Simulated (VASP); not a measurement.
# TiO2 (R-3m) in VASP: notebook

The runs below take TiO2 through single point, with PBE+D3(BJ)+U.

Everything below comes from runs of VASP 6.6.1. Logs are shortened: lines on timing, memory, paths and dates and some standing lists are left out, and cuts for length are marked.

## (1) The cell of the first run

The structure is trigonal, space group R-3m (No. 166). The conventional cell has a = 2.883 Å, b = 2.883 Å, c = 14.073 Å, α = 90.00°, β = 90.00°, γ = 120.00°. Within 2.5 Å of Ti (site symmetry -3m) lie 6 O at 1.90 Å. Within 2.5 Å of O (site symmetry 3m) lie 3 Ti at 1.90 Å and 3 O at 2.47 Å.

## (2) Single point, PBE+D3(BJ)+U (11.25 Å³/atom)

The input, INCAR:

```
PREC     = Accurate       # precision mode
ENCUT    = 520            # plane-wave cutoff, eV
EDIFF    = 1E-6           # SCF threshold, eV
ISMEAR   = 0              # smearing method
SIGMA    = 0.05           # smearing width, eV
LREAL    = F              # projectors in reciprocal space
LASPH    = T              # aspherical terms in the spheres
NELM     = 150            # most SCF steps
ALGO     = Normal         # electronic algorithm
ISIF     = 2              # what is computed and relaxed
LWAVE    = F              # write WAVECAR
LCHARG   = T              # write CHGCAR
LMAXMIX  = 4              # l up to which the mixer works
LDAU     = T              # DFT+U
LDAUTYPE = 2            
LDAUL    = 2 -1           # shell
LDAUU    = 4 0            # U, eV
LDAUJ    = 0 0          
LDAUPRINT= 1            
GGA      = PE             # functional
IVDW     = 12             # dispersion correction
LELF     = T              # ELF
LVHAR    = T            
NBANDS   = 19             # bands
```

The input, KPOINTS:

```
regular mesh
0
Gamma
  12 12 12
```

The input, POSCAR:

```
TiO2
1.0
    1.4412858616      0.8321267802      4.6909424224
   -1.4412858616      0.8321267802      4.6909424224
    0.0000000000     -1.6642535604      4.6909424224
Ti O
1 2
Direct
    0.0000000000      0.0000000000      0.0000000000
    0.6017580785      0.6017580785      0.6017580785
    0.3982419215      0.3982419215      0.3982419215
```

Potentials or basis: VASP PAW PBE potentials, release 64 (Ti_sv, O).

Run with:

```sh
cat potpaw_PBE.64/Ti_sv/POTCAR potpaw_PBE.64/O/POTCAR > POTCAR
mpirun -np 1 vasp_std > vasp.out
```

OUTCAR:

```text
PREC = Accurate
   ENCUT = 520
   EDIFF = 1E-6
   ISMEAR = 0
   LREAL = F
   LASPH = T
   NELM = 150
   ISIF = 2
   GGA = PE
   IVDW = 12
 IVDW          = 12

 ion  position               nearest neighbor table
   1  0.000  0.000  0.000-   2 1.90   2 1.90   3 1.90   3 1.90   2 1.90   3 1.90
   2  0.602  0.602  0.602-   1 1.90   1 1.90   1 1.90
   3  0.398  0.398  0.398-   1 1.90   1 1.90   1 1.90

  LATTYP: Found a trigonal (rhomboedric) cell.
 ALAT       =     4.9774170735
 COS(alpha) =     0.8323042014

  Lattice vectors:

 A1 = (   1.4412858616,   0.8321267802,   4.6909424224)
 A2 = (  -1.4412858616,   0.8321267802,   4.6909424224)
 A3 = (   0.0000000000,  -1.6642535604,   4.6909424224)

Analysis of symmetry for initial positions (statically):
=====================================================================
 Subroutine PRICEL returns:
 Original cell was already a primitive cell.

 Routine SETGRP: Setting up the symmetry group for a
 trigonal (rhombohedral) supercell.

 Subroutine GETGRP returns: Found 12 space group operations
 (whereof 12 operations were pure point group operations)
 out of a pool of 12 trial point group operations.

The static configuration has the point symmetry D_3d.

Analysis of symmetry for dynamics (positions and initial velocities):
=====================================================================
 Subroutine PRICEL returns:
 Original cell was already a primitive cell.

 Routine SETGRP: Setting up the symmetry group for a
 trigonal (rhombohedral) supercell.

 Subroutine GETGRP returns: Found 12 space group operations
 (whereof 12 operations were pure point group operations)
 out of a pool of 12 trial point group operations.

The dynamic configuration has the point symmetry D_3d.

 Subroutine INISYM returns: Found 12 space group operations
 (whereof 12 operations are pure point group operations),
 and found     1 'primitive' translations

[... 145 lines left out ...]
  0.1962 -0.0000 -0.0000 -0.0933  0.0000
 -0.0000  0.2068 -0.0000 -0.0000 -0.0933
 -0.0000 -0.0000  0.1028 -0.0000  0.0000
 -0.0933 -0.0000 -0.0000  0.2068 -0.0000
  0.0000 -0.0933  0.0000 -0.0000  0.1962

spin component  2

  0.1962 -0.0000 -0.0000 -0.0933  0.0000
 -0.0000  0.2068 -0.0000 -0.0000 -0.0933
 -0.0000 -0.0000  0.1028 -0.0000  0.0000
 -0.0933 -0.0000 -0.0000  0.2068 -0.0000
  0.0000 -0.0933  0.0000 -0.0000  0.1962

 occupancies and eigenvectors

  o =  0.1028  v =  0.0000  0.0000 -1.0000  0.0000  0.0000  0.0000  0.0000  0.0000  0.0000  0.0000      0.0000  0.0000  0.0000  0.0000  0.0000  0.0000  0.0000  0.0000  0.0000  0.0000
  o =  0.1028  v =  0.0000  0.0000  0.0000  0.0000  0.0000  0.0000  0.0000 -1.0000  0.0000  0.0000      0.0000  0.0000  0.0000  0.0000  0.0000  0.0000  0.0000  0.0000  0.0000  0.0000
  o =  0.1081  v =  0.0000  0.0000  0.0000  0.0000  0.0000 -0.7269  0.0000 -0.0000 -0.6867  0.0000      0.0000  0.0000  0.0000  0.0000  0.0000  0.0000  0.0000  0.0000  0.0000  0.0000
  o =  0.1081  v = -0.7269  0.0000 -0.0000 -0.6867  0.0000  0.0000  0.0000  0.0000  0.0000  0.0000      0.0000  0.0000  0.0000  0.0000  0.0000  0.0000  0.0000  0.0000  0.0000  0.0000
  o =  0.1081  v =  0.0000 -0.6867 -0.0000  0.0000 -0.7269  0.0000  0.0000  0.0000  0.0000  0.0000      0.0000  0.0000  0.0000  0.0000  0.0000  0.0000  0.0000  0.0000  0.0000  0.0000
  o =  0.1081  v =  0.0000  0.0000  0.0000  0.0000  0.0000  0.0000 -0.6867 -0.0000  0.0000 -0.7269      0.0000  0.0000  0.0000  0.0000  0.0000  0.0000  0.0000  0.0000  0.0000  0.0000
  o =  0.2950  v =  0.6867  0.0000 -0.0000 -0.7269  0.0000  0.0000  0.0000  0.0000  0.0000  0.0000      0.0000  0.0000  0.0000  0.0000  0.0000  0.0000  0.0000  0.0000  0.0000  0.0000
  o =  0.2950  v =  0.0000  0.0000  0.0000  0.0000  0.0000  0.6867  0.0000 -0.0000 -0.7269  0.0000      0.0000  0.0000  0.0000  0.0000  0.0000  0.0000  0.0000  0.0000  0.0000  0.0000
  o =  0.2950  v =  0.0000  0.0000  0.0000  0.0000  0.0000  0.0000 -0.7269  0.0000  0.0000  0.6867      0.0000  0.0000  0.0000  0.0000  0.0000  0.0000  0.0000  0.0000  0.0000  0.0000
  o =  0.2950  v =  0.0000 -0.7269  0.0000  0.0000  0.6867  0.0000  0.0000  0.0000  0.0000  0.0000      0.0000  0.0000  0.0000  0.0000  0.0000  0.0000  0.0000  0.0000  0.0000  0.0000

 number of electron      23.9999996 magnetization

 Free energy of the ion-electron system (eV)
  ---------------------------------------------------
  ext. energy  EPLUGINS =         0.00000000
  ---------------------------------------------------
  free energy    TOTEN  =       -23.16865094 eV

  energy without entropy =      -23.16865094  energy(sigma->0) =      -23.16865094

 E-fermi :   3.7744     XC(G=0): -10.5593

 val. band max:        3.5280028275   @ k =  -0.1667   0.0833  -0.0000
 cond. band min:       6.9297731010   @ k =   0.0000   0.0000   0.0000
 fundamental gap:      3.4017702735
 Fermi energy:         3.7744445461

 k-point     1 :       0.0000    0.0000    0.0000
  band No.  band energies     occupation
      1     -53.5908      2.00000
      2     -29.8803      2.00000
      3     -29.5038      2.00000
      4     -29.5038      2.00000
      5     -14.8481      2.00000
      6     -12.4304      2.00000
[... 505 lines left out ...]
      6     -12.8496      2.00000
[... 11 lines left out ...]
     18      16.4795      0.00000
     19      16.7658      0.00000

 [... further k-points ...]

------------------------ aborting loop because EDIFF is reached ----------------------------------------

 Edisp (eV)   -0.66663

 E8    (eV) :    -0.2606

  FORCE on cell =-STRESS in cart. coord.  units (eV):
  Direction    XX          YY          ZZ          XY          YZ          ZX
  --------------------------------------------------------------------------------------
  -------------------------------------------------------------------------------------
  Total       8.69628     8.69628     5.02302     0.00000     0.00000     0.00000
  in kB     412.75564   412.75564   238.40990     0.00000     0.00000     0.00000
  external pressure =      354.64 kB  Pullay stress =        0.00 kB

 VOLUME and BASIS-vectors are now :
 -----------------------------------------------------------------------------
  energy-cutoff  :      520.00
  volume of cell :       33.76
      direct lattice vectors                 reciprocal lattice vectors
     1.441285862  0.832126780  4.690942422     0.346912443  0.200289993  0.071058927
    -1.441285862  0.832126780  4.690942422    -0.346912443  0.200289993  0.071058927
     0.000000000 -1.664253560  4.690942422     0.000000000 -0.400579985  0.071058927

 POSITION                                       TOTAL-FORCE (eV/Angst)
 -----------------------------------------------------------------------------------
      0.00000      0.00000      0.00000         0.000000      0.000000     -0.000000
      0.00000      0.00000      8.46844         0.000000      0.000000     -2.659171
      0.00000      0.00000      5.60439         0.000000      0.000000      2.659171
 -----------------------------------------------------------------------------------
    total drift:                                0.000000      0.000000      0.000000

  FREE ENERGIE OF THE ION-ELECTRON SYSTEM (eV)
  ---------------------------------------------------
  free  energy   TOTEN  =       -23.8352837062 eV

  energy  without entropy=      -23.8352837062  energy(sigma->0) =      -23.83528371
```

Wall time 1.9 min (1 thread of Intel Xeon 6975P-C (Granite Rapids), shared host); peak memory 0.31 GiB.

What came out:

```
Free energy                : -23.8353 eV
Pressure                   : 35.5 GPa
Largest force              : 2.659 eV/Å
Band gap on the k mesh     : 3.40 eV (least direct gap 3.83 eV)
Dispersion energy per atom : -0.222 eV
```

Forces on the atoms (eV/Å):
```
Ti   0.000  0.000  0.000
O    0.000  0.000 -2.659
O    0.000  0.000  2.659
```

Eigenvalues of the final occupation matrices:
```
    site  spin  trace               eigenvalues
site 1 d     1   0.91  0.10 0.11 0.11 0.29 0.29
site 1 d     2   0.91  0.10 0.11 0.11 0.29 0.29
```

Caveat: the stress differs along the axes, from 24 to 41 GPa; forces of over 1 eV/Å act on the atoms, so gaps and moduli don't describe the material at rest.

## (3) Single point, PBE+D3(BJ)+U (11.25 Å³/atom)

The input, INCAR:

```
  PREC = Accurate
  ENCUT = 520
  EDIFF = 1E-6
  ISMEAR = 0
  SIGMA = 0.05
  LREAL = False
  LASPH = True
  NELM = 150
  ALGO = Normal
  ISIF = 2
  LWAVE = False
  LCHARG = False
  LMAXMIX = 4
  LDAU = True
  LDAUTYPE = 2
  LDAUL = 2 -1
  LDAUU = 4 0
  LDAUJ = 0 0
  LDAUPRINT = 1
  GGA = PE
  IVDW = 12
  NBANDS = 19
```

The input, KPOINTS:

```
Automatic mesh
0
Gamma
  12 12 12
```

The input, POSCAR:

```
TiO2
1.0
    1.3841592348      0.7991447068      5.0861392470
   -1.3841592348      0.7991447068      5.0861392470
    0.0000000000     -1.5982894137      5.0861392470
Ti O
1 2
Direct
    0.0000000000      0.0000000000      0.0000000000
    0.6017580785      0.6017580785      0.6017580785
    0.3982419215      0.3982419215      0.3982419215
```

Potentials or basis: VASP PAW PBE potentials, release 64 (Ti_sv, O).

Run with:

```sh
cat potpaw_PBE.64/Ti_sv/POTCAR potpaw_PBE.64/O/POTCAR > POTCAR
mpirun -np 1 vasp_std > vasp.out
```

Wall time 1.9 min (1 thread of Intel Xeon 6975P-C (Granite Rapids), shared host); peak memory 0.31 GiB.

The run converged. Its results:

```yaml
Free_energy: -23.3447 eV
Pressure: 46.9 GPa
Largest_force: 2.322 eV/Å
Band_gap_on_the_k_mesh: 3.55 eV (least direct gap 3.96 eV)
Dispersion_energy_per_atom: -0.221 eV
```

Forces in eV/Å, atoms in the order of the input:
```
Ti   0.000  0.000  0.000
O    0.000  0.000 -2.322
O    0.000  0.000  2.322
```

Stress tensor (GPa, compression positive):
```
60.37  0.00  0.00
 0.00 60.37  0.00
 0.00  0.00 19.88
```

Levels at points of the mesh, in eV from the valence-band top:
| k point | band 9 | band 10 | band 11 | band 12 | band 13 | band 14 | band 15 | band 16 |
| --- | --- | --- | --- | --- | --- | --- | --- | --- |
| (0.00, 0.00, 0.00) | -3.87 | -0.65 | -0.19 | -0.19 | 3.81 | 3.81 | 5.48 | 7.92 |
| (0.50, 0.00, 0.00) | -2.92 | -2.17 | -1.18 | -1.08 | 3.59 | 5.37 | 5.63 | 8.12 |
| (0.50, 0.50, 0.00) | -2.98 | -2.47 | -1.12 | -0.81 | 3.55 | 5.37 | 5.62 | 8.03 |
| (0.50, 0.50, 0.50) | -3.88 | -1.55 | -0.16 | -0.16 | 3.81 | 3.81 | 5.73 | 7.89 |

Eigenvalues of the final occupation matrices:
```tsv
site	spin	trace	eigenvalues
site 1 d	1	0.96	0.11 0.12 0.12 0.31 0.31
site 1 d	2	0.96	0.11 0.12 0.12 0.31 0.31
```

Caveat: the stress differs along the axes, from 20 to 60 GPa; forces of over 1 eV/Å act on the atoms, so gaps and moduli don't describe the material at rest.
